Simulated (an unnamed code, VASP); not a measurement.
One calculation of Au, two programs

```xyz
5
Lattice="2.9401 0.0000 0.0000 0.0000 4.1579 0.0000 0.0000 0.0000 21.8802" Properties=species:S:1:pos:R:3 pbc="T T T"
Au    0.0000    0.0000    8.0909
Au    1.4700    2.0790    9.3909
Au    0.0000    0.0000   10.9401
Au    1.4700    2.0790   12.4893
Au    0.0000    0.0000   13.7893
```

Alike in both runs: functional PBE; k mesh 12 × 9 × 1; occupations fermi-dirac, width 0.05 eV; no spin polarisation.

The unnamed code relaxed the structure, and its values are those at the end. VASP's run is a single point on that final structure, the one shown.

```csv
,VASP,unnamed code
version,VASP 6.6.1,unnamed code
potentials or method,"VASP PAW PBE potentials, release 64 (Au)","PAW with the unnamed code's default frozen-core files, scalar-relativistic"
plane-wave cutoff (eV),520,420
valence electrons in the cell,55,95
```

```tsv
	VASP	unnamed code	unnamed code less VASP
rms of the force components (eV/Å)	0.004	0.002	-0.0020
```

The functional is the same, so the differences come from potentials, cutoffs and numerics. VASP's potentials hold 55 valence electrons a cell and the unnamed code's 95, so a difference there can come from the potentials and not from the codes. The unnamed code's warnings: stress scf threshold loose.

Spin-orbit coupling is off throughout.

Time and hardware:

|  | unnamed code | VASP |
| --- | --- | --- |
| wall time | 188 s | not given |
| run on | 2 threads | 1 core |
| processor | Arm Neoverse N1 | Intel Xeon 8259CL |
| launch command | `dft run input.yaml --threads 2 --pin off --max-ram 4096MiB --backend cpu --events-out ev --progress --plain --runs-dir out` | `mpirun -np 1 vasp_std > vasp.out` |

Each time is that of a single run on a host shared with other jobs, which can slow it. The unnamed code's time covers its whole relaxation, of 4 steps. The unnamed code was a development build.
